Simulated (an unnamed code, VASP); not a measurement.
## One calculation of Fe, two programs

The input INCAR:

```
PREC     = Accurate       # precision mode
ENCUT    = 690            # plane-wave cutoff, eV
EDIFF    = 1E-6           # SCF threshold, eV
ISMEAR   = -1             # smearing method
SIGMA    = 0.15           # smearing width, eV
LREAL    = F              # projectors in reciprocal space
LASPH    = T              # aspherical terms in the spheres
NELM     = 200            # most SCF steps
ALGO     = Normal         # electronic algorithm
ISIF     = 2              # what is computed and relaxed
LWAVE    = F              # write WAVECAR
LCHARG   = F              # write CHGCAR
ISPIN    = 2              # spin polarisation
MAGMOM   = 2.4            # initial moments
LORBIT   = 11             # projections on sites
LMAXMIX  = 4              # l up to which the mixer works
GGA      = PE             # functional
IVDW     = 13             # dispersion correction
NBANDS   = 18             # bands
GGA_COMPAT= F
```

File KPOINTS:

```
Automatic mesh
0
Gamma
  11 11 11
```

File POSCAR:

```
Fe
1.0
    0.0257250000      1.7150000000      1.7150000000
    1.7150000000      0.0257250000      1.7150000000
    1.7407250000      1.7407250000      0.0000000000
Fe
1
Direct
    0.0000000000      0.0000000000      0.0000000000
```

Input for the unnamed code:

```yaml
crystal:
  lattice:
    - [0.025725, 1.715, 1.715]
    - [1.715, 0.025725, 1.715]
    - [1.740725, 1.740725, 0.0]
  atoms:
    - { symbol: Fe, position: [0.0, 0.0, 0.0], spin: 2.4 }
basis:
  ecutwfc: 520.0
kpoints:
  mp_grid:
    grid: [11, 11, 11]
hamiltonian:
  xc: pbe
  dispersion: d4
magnetization:
  spin_polarized: true
scf:
  occupations:
    method: fermi_dirac
    width: 0.15
output:
  stress: true
```

Alike in both runs: task single point; functional PBE; dispersion D4; k mesh 11 × 11 × 11; occupations fermi-dirac, width 0.15 eV; collinear spin.

```csv
,VASP,unnamed code
version,VASP 6.6.1,unnamed code
potentials or method,"VASP PAW PBE potentials, release 64 (Fe_sv), cutoff 690 eV","plane waves, PAW"
valence electrons in the cell,16,16
```

The unnamed code gave:

| Item | Value |
| --- | --- |
| pressure (GPa) | 3.2 |
| traceless stress, the component that is largest in VASP (GPa) | -7.05 |
| net moment per atom (μB) | 0.55 |
| size of the moment on the site where the two differ most (μB) | 0.55 |

Problem. Which values does VASP return?

Solution. Pressure (GPa): 1.7; traceless stress, the component that is largest in VASP (GPa): -7.01; net moment per atom (μB): 0.58; size of the moment on the site where the two differ most (μB): 0.57.

Site moments also hang on the region over which each program counts them.
